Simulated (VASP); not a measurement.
# HfTeSe in VASP: settings compared

HfTeSe is run at these levels: r2SCAN, HSE06; tasks: single point.

Program: VASP 6.6.1. These are calculated values, not measurements. Logs are shortened: lines on timing, memory, paths and dates and some standing lists are left out, and cuts for length are marked.

### Step 1. The cell of the first run

The cell holds a slab with vacuum, 3 atoms: a = 3.893 Å, b = 3.893 Å, c = 31.080 Å, α = 90.00°, β = 90.00°, γ = 120.00°.

### Step 2. Single point, r2SCAN

POSCAR reads:

```
HfTeSe
1.0
    3.8925222336      0.0000000000      0.0000000000
   -1.9462611168      3.3710231391      0.0000000000
    0.0000000000      0.0000000000     31.0796454928
Hf Se Te
1 1 1
Direct
    0.0000000000      0.0000000000      0.2935677811
    0.3333333333      0.6666666667      0.3402360157
    0.6666666667      0.3333333333      0.2349319811
```

INCAR.step1 reads:

```
PREC     = Accurate       # precision mode
ENCUT    = 520            # plane-wave cutoff, eV
ISMEAR   = -1             # smearing method
SIGMA    = 0.02           # smearing width, eV
LREAL    = F              # projectors in reciprocal space
LASPH    = T              # aspherical terms in the spheres
NELM     = 60             # most SCF steps
LDIPOL   = T            
IDIPOL   = 3            
DIPOL    = 0.5 0.5 0.290
NBANDS   = 18             # bands
GGA      = PE             # functional
ALGO     = Normal         # electronic algorithm
EDIFF    = 1E-4           # SCF threshold, eV
LWAVE    = T              # write WAVECAR
LCHARG   = F              # write CHGCAR
```

INCAR.step2 reads:

```
PREC     = Accurate       # precision mode
ENCUT    = 520            # plane-wave cutoff, eV
EDIFF    = 1E-7           # SCF threshold, eV
ISMEAR   = -1             # smearing method
SIGMA    = 0.02           # smearing width, eV
LREAL    = F              # projectors in reciprocal space
LASPH    = T              # aspherical terms in the spheres
NELM     = 60             # most SCF steps
ALGO     = Normal         # electronic algorithm
ISIF     = 2              # what is computed and relaxed
LWAVE    = F              # write WAVECAR
LCHARG   = F              # write CHGCAR
LDIPOL   = T            
IDIPOL   = 3            
DIPOL    = 0.5 0.5 0.290
METAGGA  = R2SCAN         # meta-GGA
LMIXTAU  = T            
NBANDS   = 18             # bands
ISTART   = 1
```

KPOINTS reads:

```
Automatic mesh
0
Gamma
  12 12 1
```

Potentials or basis: VASP PAW PBE potentials, release 64 (Hf_pv, Se, Te).

Started as:

```bash
cat potpaw_PBE.64/Hf_pv/POTCAR potpaw_PBE.64/Se/POTCAR potpaw_PBE.64/Te/POTCAR > POTCAR
cp INCAR.step1 INCAR
mpirun -np 1 vasp_std > vasp.out
cp INCAR.step2 INCAR
mpirun -np 1 vasp_std > vasp.out
```

OUTCAR:

```text
PREC = Accurate
   ENCUT = 520
   EDIFF = 1E-7
   ISMEAR = -1
   LREAL = F
   LASPH = T
   NELM = 60
   ISIF = 2
   METAGGA = R2SCAN
   ISTART = 1

 ion  position               nearest neighbor table
   1  0.000  0.000  0.294-   2 2.67   2 2.67   2 2.67   3 2.89   3 2.89   3 2.89
   2  0.333  0.667  0.340-   1 2.67   1 2.67   1 2.67
   3  0.667  0.333  0.235-   1 2.89   1 2.89   1 2.89

  LATTYP: Found a hexagonal cell.
 ALAT       =     3.8925222336
 C/A-ratio  =     7.9844490610

  Lattice vectors:

 A1 = (   3.8925222336,   0.0000000000,   0.0000000000)
 A2 = (  -1.9462611168,   3.3710231391,   0.0000000000)
 A3 = (   0.0000000000,   0.0000000000,  31.0796454928)

Analysis of symmetry for initial positions (statically):
=====================================================================
 Subroutine PRICEL returns:
 Original cell was already a primitive cell.

 Routine SETGRP: Setting up the symmetry group for a
 hexagonal supercell.

 Subroutine GETGRP returns: Found  6 space group operations
 (whereof  6 operations were pure point group operations)
 out of a pool of 24 trial point group operations.

The static configuration has the point symmetry C_3v.

Analysis of symmetry for dynamics (positions and initial velocities):
=====================================================================
 Subroutine PRICEL returns:
 Original cell was already a primitive cell.

 Routine SETGRP: Setting up the symmetry group for a
 hexagonal supercell.

 Subroutine GETGRP returns: Found  6 space group operations
 (whereof  6 operations were pure point group operations)
 out of a pool of 24 trial point group operations.

The dynamic configuration has the point symmetry C_3v.

 Subroutine INISYM returns: Found  6 space group operations
 (whereof  6 operations are pure point group operations),
 and found     1 'primitive' translations

----------------------------------------------------------------------------------------

                                     Primitive cell

  volume of cell :     407.8203

  direct lattice vectors                    reciprocal lattice vectors
     3.892522234  0.000000000  0.000000000     0.256902836  0.148322921  0.000000000
    -1.946261117  3.371023139  0.000000000     0.000000000  0.296645843  0.000000000
     0.000000000  0.000000000 31.079645493     0.000000000  0.000000000  0.032175399

  length of vectors
     3.892522234  3.892522234 31.079645493     0.296645843  0.296645843  0.032175399

  position of ions in fractional coordinates (direct lattice)
     0.000000000  0.000000000  0.293567781
     0.333333333  0.666666667  0.340236016
     0.666666667  0.333333333  0.234931981

  ion indices of the primitive-cell ions
   primitive index   ion index
                 1           1
                 2           2
                 3           3

----------------------------------------------------------------------------------------

 KPOINTS: Automatic mesh

Automatic generation of k-mesh.
 Grid dimensions read from file:
 generate k-points for:   12   12    1

 Generating k-lattice:

  Cartesian coordinates                     Fractional coordinates (reciprocal lattice)
     0.021408570  0.012360243  0.000000000     0.083333333  0.000000000  0.000000000
     0.000000000  0.024720487  0.000000000     0.000000000  0.083333333  0.000000000
     0.000000000  0.000000000  0.032175399     0.000000000  0.000000000  1.000000000

  Length of vectors
     0.024720487  0.024720487  0.032175399

  Shift w.r.t. Gamma in fractional coordinates (k-lattice)
     0.000000000  0.000000000  0.000000000

 Subroutine IBZKPT returns following result:
 ===========================================

 Found     19 irreducible k-points:

 Following reciprocal coordinates:
            Coordinates               Weight
  0.000000  0.000000  0.000000      1.000000
  0.083333  0.000000  0.000000      6.000000
  0.166667  0.000000  0.000000      6.000000
  0.250000  0.000000  0.000000      6.000000
  0.333333 -0.000000  0.000000      6.000000
  0.416667  0.000000  0.000000      6.000000
[... 11 lines left out ...]
  0.333333  0.250000  0.000000     12.000000
  0.333333  0.333333  0.000000      2.000000
   k-points           NKPTS =     19   k-points in BZ     NKDIM =     19   number of bands    NBANDS=     18
   number of dos      NEDOS =    301   number of ions     NIONS =      3
   total plane-waves  NPLWV = 216000
   dimension x,y,z NGX =    30 NGY =   30 NGZ =  240
   dimension x,y,z NGXF=    60 NGYF=   60 NGZF=  480
   ions per type =               1   1   1
   NGX,Y,Z   is equivalent  to a cutoff of  12.81, 12.81, 12.84 a.u.
   NGXF,Y,Z  is equivalent  to a cutoff of  25.63, 25.63, 25.68 a.u.
 SYSTEM =  unknown system
   PREC   = accura    normal or accurate (medium, high low for compatibility)
   ISTART =      1    job   : 0-new  1-cont  2-samecut
   ICHARG =      0    charge: 1-file 2-atom 10-const
   ISPIN  =      1    spin polarized calculation?
   LNONCOLLINEAR =      F non collinear calculations
   LSORBIT =      F    spin-orbit coupling
   LASPH  =      T    aspherical Exc in radial PAW
   ENCUT  =  520.0 eV  38.22 Ry    6.18 a.u.   7.24  7.24 57.79*2*pi/ulx,y,z
   NELM   =     60;   NELMIN=  2; NELMDL=  0     # of ELM steps
   EDIFF  = 0.1E-06   stopping-criterion for ELM
   LREAL  =      F    real-space projection
   EDIFFG = 0.1E-05   stopping-criterion for IOM
   NSW    =      0    number of steps for IOM
   IBRION =     -1    ionic relax: 0-MD 1-quasi-New 2-CG
   NFREE  =      0    steps in history (QN), initial steepest desc. (CG)
   ISIF   =      2    stress and relaxation
   ISYM   =      2    0-nonsym 1-usesym 2-fastsym
   POTIM  = 0.5000    time-step for ionic-motion
   TEBEG  =    0.0;   TEEND  =   0.0 temperature during run
   PSTRESS=    0.0 pullay stress
   NELECT =      22.0000    total number of electrons
   NUPDOWN=      -1.0000    fix difference up-down
   EMIN   =  10.00;   EMAX   =-10.00  energy-range for DOS
   EFERMI =   0.00;   METHOD = LEGACY
   ISMEAR =    -1;   SIGMA  =   0.02  broadening in eV -4-tet -1-fermi 0-gaus
   EFERMI_NEDOS =   21; number of points for ismear=-14 and -15
   IALGO  =     38    algorithm
   IMIX   =      4    mixing-type and parameters
     AMIX     =   0.40;   BMIX     =  1.00
     AMIX_MAG =   1.60;   BMIX_MAG =  1.00
  volume/ion in A,a.u.               =     135.94       917.37
  Fermi-wavevector in a.u.,A,eV,Ry     =   0.618576  1.168938  5.206075  0.382636
  Thomas-Fermi vector in A             =   1.677066
   LORBIT       =      0    0 simple, 1 ext, 2 COOP (PROOUT), +10 PAW based schemes
   METAGGA = R2SCAN    functional components
   LHFCALC =     F    Hartree Fock is set to
   AEXX    =    0.0000 exact exchange contribution
   IVDW    =     0    specifies the selected vdW correction
   LEPSILON=     F    determine dielectric tensor
   LRPA    =     F    only Hartree local field effects (RPA)
 non-spin polarized calculation
  energy-cutoff  :      520.00
  volume of cell :      407.82
 maximum number of plane-waves:     11013
 NGX is ok and might be reduce to    30
   NGX = 15   NGY = 15   NGZ =115

 number of electron      21.9999997 magnetization

 dipolmoment           0.000000      0.000000     -0.001473 electrons x Angstroem

 Free energy of the ion-electron system (eV)
  ---------------------------------------------------
  ext. energy  EPLUGINS =         0.00000000
  ---------------------------------------------------
  free energy    TOTEN  =       -88.63036362 eV

  energy without entropy =      -88.63035821  energy(sigma->0) =      -88.63036092

 E-fermi :  -2.9224     XC(G=0):  -2.2732

 val. band max:       -3.0731064588   @ k =   0.0000   0.0000   0.0000
 cond. band min:      -2.7570558368   @ k =   0.5000   0.0000   0.0000
 fundamental gap:      0.3160506220
 Fermi energy:        -2.9223767466

 k-point     1 :       0.0000    0.0000    0.0000
  band No.  band energies     occupation
      1     -36.1219      2.00000
      2     -36.0970      2.00000
      3     -36.0970      2.00000
      4     -17.1691      2.00000
      5     -14.8598      2.00000
      6      -7.9465      2.00000
[... 10 lines left out ...]
     17       1.4557      0.00000
     18       1.9187      0.00000

 k-point     2 :       0.0833    0.0000    0.0000
  band No.  band energies     occupation
      1     -36.1207      2.00000
      2     -36.1030      2.00000
      3     -36.0983      2.00000
      4     -17.1219      2.00000
      5     -14.8207      2.00000
      6      -7.8665      2.00000
[... 10 lines left out ...]
     17       1.4344      0.00000
     18       2.0342      0.00000

 k-point     3 :       0.1667    0.0000    0.0000
  band No.  band energies     occupation
      1     -36.1206      2.00000
      2     -36.1159      2.00000
      3     -36.1021      2.00000
      4     -16.9933      2.00000
      5     -14.7035      2.00000
      6      -7.6528      2.00000
[... 10 lines left out ...]
     17       1.9853      0.00000
     18       2.3407      0.00000

 k-point     4 :       0.2500    0.0000    0.0000
  band No.  band energies     occupation
      1     -36.1422      2.00000
      2     -36.1119      2.00000
      3     -36.1072      2.00000
      4     -16.8197      2.00000
      5     -14.5126      2.00000
      6      -7.5185      2.00000
[... 270 lines left out ...]
      4     -16.4877      2.00000
      5     -13.9788      2.00000
      6      -7.8977      2.00000
[... 10 lines left out ...]
     17       2.9066      0.00000
     18       3.5651      0.00000

 k-point    18 :       0.3333    0.2500    0.0000
  band No.  band energies     occupation
      1     -36.1702      2.00000
      2     -36.1436      2.00000
      3     -36.1006      2.00000
      4     -16.4302      2.00000
      5     -13.8496      2.00000
      6      -7.9862      2.00000
[... 10 lines left out ...]
     17       2.6810      0.00000
     18       3.8554      0.00000

 k-point    19 :       0.3333    0.3333    0.0000
  band No.  band energies     occupation
      1     -36.1619      2.00000
      2     -36.1555      2.00000
      3     -36.1000      2.00000
      4     -16.4092      2.00000
      5     -13.8028      2.00000
      6      -7.7514      2.00000
[... 10 lines left out ...]
     17       2.6080      0.00000
     18       4.2709      0.00000

------------------------ aborting loop because EDIFF is reached ----------------------------------------

 vacuum level on the upper side and lower side of the slab       (xc-potential included)        -0.018         0.002

  FORCE on cell =-STRESS in cart. coord.  units (eV):
  Direction    XX          YY          ZZ          XY          YZ          ZX
  --------------------------------------------------------------------------------------
  -------------------------------------------------------------------------------------
  Total       -0.1947245     -0.1947245     -0.1727193     -0.0000000      0.0000000     -0.0000000
  in kB       -0.7650014     -0.7650014     -0.6785509     -0.0000000      0.0000000     -0.0000000
  external PRESSURE =      -0.7361846 kB  Pullay stress =       0.0000000 kB

 VOLUME and BASIS-vectors are now :
 -----------------------------------------------------------------------------
  energy-cutoff  :      520.00
  volume of cell :      407.82
      direct lattice vectors                 reciprocal lattice vectors
     3.892522234  0.000000000  0.000000000     0.256902836  0.148322921  0.000000000
    -1.946261117  3.371023139  0.000000000     0.000000000  0.296645843  0.000000000
     0.000000000  0.000000000 31.079645493     0.000000000  0.000000000  0.032175399

 POSITION                                       TOTAL-FORCE (eV/Angst)
 -----------------------------------------------------------------------------------
      0.00000      0.00000      9.12398        -0.000000     -0.000000      0.021074
     -0.00000      2.24735     10.57441         0.000000      0.000000     -0.062894
      1.94626      1.12367      7.30160         0.000000      0.000000      0.041819
 -----------------------------------------------------------------------------------
    total drift:                                0.000000      0.000000     -0.000083

  FREE ENERGIE OF THE ION-ELECTRON SYSTEM (eV)
  ---------------------------------------------------
  free  energy   TOTEN  =       -88.6303636216 eV

  energy  without entropy=      -88.6303582125  energy(sigma->0) =      -88.63036092

 vacuum level on the upper side and lower side of the slab         1.932         1.952
```

It took 52 min on 1 thread of Intel Xeon 8259CL, shared host; peak memory 0.69 GiB.

What came out:

| Item | Value |
| --- | --- |
| Free energy | -88.6304 eV |
| Largest force | 0.063 eV/Å |
| Band gap on the k mesh | 0.32 eV (least direct gap 1.03 eV) |

Forces on the atoms (eV/Å):
```
Hf   0.000  0.000  0.021
Se   0.000  0.000 -0.063
Te   0.000  0.000  0.042
```

Caveat: semilocal functionals underestimate gaps, and a narrow one can read as zero; the PAW data sets were made with another functional, which shifts forces and pressure a little; spin-orbit coupling is left out, which moves the levels of the heavy elements.

### Step 3. Single point, r2SCAN (strain +3.0%)

POSCAR reads:

```
HfTeSe
1.0
    4.0092979006      0.0000000000      0.0000000000
   -2.0046489503      3.4721538333      0.0000000000
    0.0000000000      0.0000000000     31.0796454928
Hf Se Te
1 1 1
Direct
    0.0000000000      0.0000000000      0.2936674872
    0.3333333333      0.6666666667      0.3385048574
    0.6666666667      0.3333333333      0.2365634333
```

INCAR.step1 reads:

```
SYSTEM = HfTeSe
PREC = Accurate
ENCUT = 520
ISMEAR = 0
SIGMA = 0.01
LREAL = .FALSE.
LASPH = .TRUE.
NELM = 60
LDIPOL = .TRUE.
IDIPOL = 3
DIPOL = 0.5 0.5 0.290
NBANDS = 18
GGA = PE
ALGO = Normal
EDIFF = 1E-4
LWAVE = .TRUE.
LCHARG = .FALSE.
```

INCAR.step2 reads:

```
SYSTEM = HfTeSe
PREC = Accurate
ENCUT = 520
EDIFF = 1E-6
ISMEAR = 0
SIGMA = 0.01
LREAL = .FALSE.
LASPH = .TRUE.
NELM = 60
ALGO = Normal
ISIF = 2
LWAVE = .FALSE.
LCHARG = .FALSE.
LDIPOL = .TRUE.
IDIPOL = 3
DIPOL = 0.5 0.5 0.290
METAGGA = R2SCAN
LMIXTAU = .TRUE.
NBANDS = 18
ISTART = 1
```

KPOINTS reads:

```
Automatic mesh
0
G
  12 12 1
  0 0 0
```

Potentials or basis: VASP PAW PBE potentials, release 64 (Hf_pv, Se, Te).

Started as:

```bash
cat potpaw_PBE.64/Hf_pv/POTCAR potpaw_PBE.64/Se/POTCAR potpaw_PBE.64/Te/POTCAR > POTCAR
cp INCAR.step1 INCAR
mpirun -np 1 vasp_std > vasp.out
cp INCAR.step2 INCAR
mpirun -np 1 vasp_std > vasp.out
```

Run time: 38 min. Hardware: 1 thread of Intel Xeon 8259CL, shared host; peak memory 0.69 GiB.

Results (log left out):

| Property | Result |
| --- | --- |
| Free energy | -88.5694 eV |
| Largest force | 0.057 eV/Å |
| Band gap on the k mesh | 0.70 eV (least direct gap 1.18 eV) |

Forces in eV/Å, atoms in the order of the input:
```
Hf   0.000  0.000  0.033
Se   0.000  0.000 -0.057
Te   0.000  0.000  0.024
```

Levels at points of the mesh, in eV from the valence-band top:
| k point | band 9 | band 10 | band 11 | band 12 | band 13 | band 14 |
| --- | --- | --- | --- | --- | --- | --- |
| (0.00, 0.00, 0.00) | -1.26 | 0.00 | 0.00 | 1.18 | 1.18 | 1.87 |
| (0.50, 0.00, 0.00) | -2.60 | -1.75 | -1.34 | 0.70 | 2.53 | 2.57 |

Caveat: the cell differs from its parent crystal (strain +3.0%); semilocal functionals underestimate gaps, and a narrow one can read as zero; the PAW data sets were made with another functional, which shifts forces and pressure a little; spin-orbit coupling is left out, which moves the levels of the heavy elements.

### Step 4. Single point, HSE06

POSCAR reads:

```
HfTeSe
1.0
    3.8925222336      0.0000000000      0.0000000000
   -1.9462611168      3.3710231391      0.0000000000
    0.0000000000      0.0000000000     31.0796454928
Hf Se Te
1 1 1
Direct
    0.0000000000      0.0000000000      0.2935677811
    0.3333333333      0.6666666667      0.3402360157
    0.6666666667      0.3333333333      0.2349319811
```

INCAR.step1 reads:

```
SYSTEM = HfTeSe
  ALGO = Normal
  DIPOL = 0.5 0.5 0.290
  EDIFF = 1E-5
  ENCUT = 400
  GGA = PE
  GGA_COMPAT = .FALSE.
  IDIPOL = 3
  ISIF = 2
  ISMEAR = -1
  LASPH = .TRUE.
  LCHARG = .FALSE.
  LDIPOL = .TRUE.
  LREAL = .FALSE.
  LWAVE = .TRUE.
  NBANDS = 18
  NELM = 120
  NELMDL = -8
  PREC = Accurate
  SIGMA = 0.02
```

INCAR.step2 reads:

```
SYSTEM = HfTeSe
  ALGO = Normal
  DIPOL = 0.5 0.5 0.290
  EDIFF = 1E-6
  ENCUT = 400
  GGA = PE
  GGA_COMPAT = .FALSE.
  HFSCREEN = 0.2079
  IDIPOL = 3
  ISIF = 2
  ISMEAR = -1
  ISTART = 1
  LASPH = .TRUE.
  LCHARG = .FALSE.
  LDIPOL = .TRUE.
  LHFCALC = .TRUE.
  LREAL = .FALSE.
  LWAVE = .FALSE.
  NBANDS = 18
  NELM = 120
  PREC = Accurate
  PRECFOCK = Normal
  SIGMA = 0.02
```

KPOINTS reads:

```
k-points
0
G
  6 6 1
  0 0 0
```

Started as:

```bash
cat potpaw_PBE.64/Hf_pv/POTCAR potpaw_PBE.64/Se/POTCAR potpaw_PBE.64/Te/POTCAR > POTCAR
cp INCAR.step1 INCAR
mpirun -np 1 vasp_std > vasp.out
cp INCAR.step2 INCAR
mpirun -np 1 vasp_std > vasp.out
```

It took 48 min on 1 thread of Intel Xeon Platinum 8259CL at 2.50GHz (Skylake/Cascade Lake), shared host; peak memory 0.59 GiB.

Results (log left out):

```yaml
Free_energy: -23.4360 eV
Largest_force: 0.170 eV/Å
Band_gap_on_the_k_mesh: 0.56 eV (least direct gap 1.37 eV)
```

Forces on the atoms (eV/Å):
```
Hf   0.000  0.000 -0.099
Se   0.000  0.000 -0.072
Te   0.000  0.000  0.170
```

Levels at points of the mesh, in eV from the valence-band top:
```tsv
k point	band 9	band 10	band 11	band 12	band 13	band 14
(0.00, 0.00, 0.00)	-1.87	0.00	0.00	1.37	1.37	1.92
(0.50, 0.00, 0.00)	-3.32	-2.31	-1.51	0.56	3.14	3.16
```

Caveat: the PAW data sets were made with another functional, which shifts forces and pressure a little; spin-orbit coupling is left out, which moves the levels of the heavy elements.

### Step 5. The runs side by side

| level | cell | k mesh | cutoff (eV) | smearing | grid for exact exchange (PRECFOCK) | share of exact exchange | screening parameter | gap on the mesh (eV) | largest force (eV/Å) |
| --- | --- | --- | --- | --- | --- | --- | --- | --- | --- |
| r2SCAN | a = 3.893, b = 3.893, c = 31.080 Å, angles 90.0, 90.0, 120.0°, 3 atoms, atomic positions A | 12 × 12 × 1 | 520 | fermi-dirac 0.02 eV | - | - | - | 0.32 | 0.06 |
| r2SCAN | a = 4.009, b = 4.009, c = 31.080 Å, angles 90.0, 90.0, 120.0°, 3 atoms, atomic positions B | 12 × 12 × 1 | 520 | gaussian 0.01 eV | - | - | - | 0.70 | 0.06 |
| HSE06 | a = 3.893, b = 3.893, c = 31.080 Å, angles 90.0, 90.0, 120.0°, 3 atoms, atomic positions A | 6 × 6 × 1 | 400 | fermi-dirac 0.02 eV | Normal | 0.25 | 0.2079 1/Å | 0.56 | 0.17 |

Alike in all rows: task single point; potentials or basis VASP PAW PBE potentials, release 64 (Hf_pv, Se, Te); no spin polarisation.

Caveats: the PAW data sets were made with another functional, which shifts forces and pressure a little; spin-orbit coupling is left out, which moves the levels of the heavy elements; semilocal functionals underestimate gaps, and a narrow one can read as zero (at least some runs).

Total energies depend on the potentials used, so only differences within one code and one set of settings carry meaning.
